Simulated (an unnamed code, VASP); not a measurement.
**NiO2: VASP beside the unnamed code**

Contents of POSCAR:

```
NiO2
1.0
    2.4044293835     -1.3882821112     -0.0013114113
    2.4044293835      1.3882821112     -0.0013114113
   -1.5879950192      0.0000000000      4.6133732658
Ni O
1 2
Direct
    0.0000000000      0.0000000000      0.0000000000
    0.7339935522      0.7339935522      0.2035761302
    0.2660064478      0.2660064478      0.7964238698
```

File INCAR.step1:

```
SYSTEM = NiO2
PREC     = Accurate       ! precision mode
ENCUT    = 660            ! plane-wave cutoff, eV
ISMEAR   = 0              ! smearing method
SIGMA    = 0.02           ! smearing width, eV
LREAL    = .FALSE.        ! projectors in reciprocal space
LASPH    = .TRUE.         ! aspherical terms in the spheres
NELM     = 120            ! most SCF steps
NBANDS   = 22             ! bands
GGA      = PE             ! functional
ALGO     = Normal         ! electronic algorithm
EDIFF    = 1E-5           ! SCF threshold, eV
LWAVE    = .TRUE.         ! write WAVECAR
LCHARG   = .FALSE.        ! write CHGCAR
GGA_COMPAT= .FALSE.
```

Contents of INCAR.step2:

```
SYSTEM = NiO2
PREC     = Accurate       ! precision mode
ENCUT    = 660            ! plane-wave cutoff, eV
EDIFF    = 1E-6           ! SCF threshold, eV
ISMEAR   = 0              ! smearing method
SIGMA    = 0.02           ! smearing width, eV
LREAL    = .FALSE.        ! projectors in reciprocal space
LASPH    = .TRUE.         ! aspherical terms in the spheres
NELM     = 120            ! most SCF steps
ALGO     = Normal         ! electronic algorithm
ISIF     = 2              ! what is computed and relaxed
LWAVE    = .FALSE.        ! write WAVECAR
LCHARG   = .FALSE.        ! write CHGCAR
METAGGA  = R2SCAN         ! meta-GGA
LMIXTAU  = .TRUE.       
NBANDS   = 22             ! bands
ISTART   = 1            
GGA_COMPAT= .FALSE.
```

File KPOINTS:

```
Automatic mesh
0
G
  12 12 6
  0 0 0
```

Input for the unnamed code:

```yaml
crystal:
  lattice:
    - [2.4044293835, -1.3882821112, -0.0013114113]
    - [2.4044293835, 1.3882821112, -0.0013114113]
    - [-1.5879950192, 0.0, 4.6133732658]
  atoms:
    - { symbol: Ni, position: [0.0, 0.0, 0.0] }
    - { symbol: O, position: [0.7339935522, 0.7339935522, 0.2035761302] }
    - { symbol: O, position: [0.2660064478, 0.2660064478, 0.7964238698] }
basis:
  ecutwfc: 500
kpoints:
  mp_grid: { grid: [12, 12, 6] }
  band_path:
    path:
      - [[0.0, 0.0, 0.0], [-0.34325334, 0.34325334, 0.0]]
      - [[-0.65674666, -0.34325334, 0.0], [-0.5, -0.5, 0.0], [0.0, 0.0, 0.0], [-0.5, -0.5, 0.5], [-0.68670902, -0.31329098, 0.5]]
      - [[-0.31329098, 0.31329098, 0.5], [0.0, 0.0, 0.5], [0.0, 0.0, 0.0]]
      - [[-0.5, 0.0, 0.5], [0.0, 0.0, 0.0], [-0.5, 0.0, 0.0]]
    npoints: 14
hamiltonian:
  xc: r2scan
scf:
  occupations: { method: gaussian, width: 0.02 }
output:
  forces: true
  stress: true
  eigenvalues: true
  populations: true
  dos: { projected: true, de: 0.02, nscf_kmesh: { grid: [18, 18, 9] } }
  bader: true
```

Alike in both runs: task single point; functional r2SCAN; k mesh 12 × 12 × 6; occupations gaussian, width 0.02 eV; no spin polarisation.

|  | VASP | unnamed code |
| --- | --- | --- |
| version | VASP 6.6.1 | unnamed code |
| potentials or method | VASP PAW PBE potentials, release 64 (Ni_sv_GW, O) | scalar-relativistic, plane waves, PAW |
| plane-wave cutoff (eV) | 660 | 500 |
| valence electrons in the cell | 30 | 30 |

|  | VASP | unnamed code | unnamed code less VASP |
| --- | --- | --- | --- |
| gap on the k mesh at the Fermi level (eV) | 1.46 | 1.48 | +0.023 |
| least direct gap on the mesh (eV) | 1.67 | 1.69 | +0.021 |
| pressure (GPa) | -0.3 | 0.0 | +0.30 |
| traceless stress, the component that is largest in VASP (GPa) | -0.57 | 0.00 | +0.566 |
| rms of the force components (eV/Å) | 0.029 | 0.001 | -0.0280 |

VASP's potentials were made for PBE, not for r2SCAN. Atom by atom the forces differ by 0.028 eV/Å (rms over components).
